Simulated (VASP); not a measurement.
## MnO2: single point with PBEsol+U

The system is MnO2.

```
Mn O
1.0
     1.43789    0.83017    4.61429
    -1.43789    0.83017    4.61429
     0.00000   -1.66034    4.61429
Mn O
1 2
Direct
  0.00000 0.00000 0.00000
  0.26436 0.26436 0.26436
  0.73564 0.73564 0.73564
```

| Item | Value |
| --- | --- |
| Program | VASP 6.6.1 |
| Task | single point |
| Functional | PBEsol |
| Potentials or basis | VASP PAW PBE potentials, release 64 (Mn_pv, O) |
| Cutoff | 520 eV |
| k mesh | 12 × 12 × 12 |
| Occupations | fermi-dirac, width 0.1 eV |
| Spin | collinear spin, ferromagnetic start |
| Starting moments | [4.0, 0.0, 0.0] μB |
| Hubbard terms | Mn d U = 3.5 eV |

| Property | Result |
| --- | --- |
| Pressure | -0.2 GPa |
| Largest force | 0.111 eV/Å |
| Band gap on the k mesh | 1.86 eV (least direct gap 1.96 eV) |
| Net moment | 3.00 μB per cell |
| Site moments | Mn +3.15; O -0.09 μB |
| Valence electrons inside the program's atomic spheres | Mn 11.70; O 4.98 |

Forces on the atoms (eV/Å):
```
Mn   0.000  0.000  0.000
O    0.000  0.000  0.111
O    0.000  0.000 -0.111
```

Stress tensor (GPa, compression positive):
```
-0.13  0.00  0.00
 0.00 -0.13  0.00
 0.00  0.00 -0.47
```

Levels at points of the mesh, in eV from the valence-band top:
Spin up:
| k point | band 12 | band 13 | band 14 | band 15 | band 16 | band 17 |
| --- | --- | --- | --- | --- | --- | --- |
| (0.00, 0.00, 0.00) | -0.57 | -0.57 | -0.26 | 3.23 | 3.23 | 7.59 |
| (0.50, 0.00, 0.00) | -2.05 | -1.40 | -1.30 | 2.31 | 3.03 | 12.47 |
| (0.50, 0.50, 0.00) | -2.15 | -1.48 | -1.10 | 2.60 | 3.13 | 11.51 |
| (0.50, 0.50, 0.50) | -0.63 | -0.63 | -0.27 | 3.26 | 3.26 | 9.79 |
Spin down:
```
           k point  band 8  band 9  band 10  band 11  band 12  band 13  band 14  band 15
(0.00, 0.00, 0.00)   -4.07   -0.72    -0.72    -0.36     2.69     2.69     4.16     5.17
(0.50, 0.00, 0.00)   -3.33   -2.48    -2.09    -1.43     2.90     3.39     3.66     4.65
(0.50, 0.50, 0.00)   -3.25   -2.20    -1.89    -1.15     2.71     3.40     3.69     4.73
(0.50, 0.50, 0.50)   -3.59   -1.70    -0.77    -0.77     2.69     2.69     4.12     5.19
```

Eigenvalues of the final occupation matrices:
| site | spin | trace | eigenvalues |
| --- | --- | --- | --- |
| site 1 d | 1 | 3.99 | 0.55 0.55 0.96 0.96 0.96 |
| site 1 d | 2 | 0.91 | 0.08 0.09 0.09 0.33 0.33 |

Run time: 19 min on 1 thread of Intel Xeon 8259CL, with other jobs on the host, peak memory 0.37 GiB.

Caveat: the PAW data sets were made with another functional, which shifts forces and pressure a little; a cell with one magnetic atom can't hold antiferromagnetic order, which such compounds often take. A k mesh can miss the band edges.
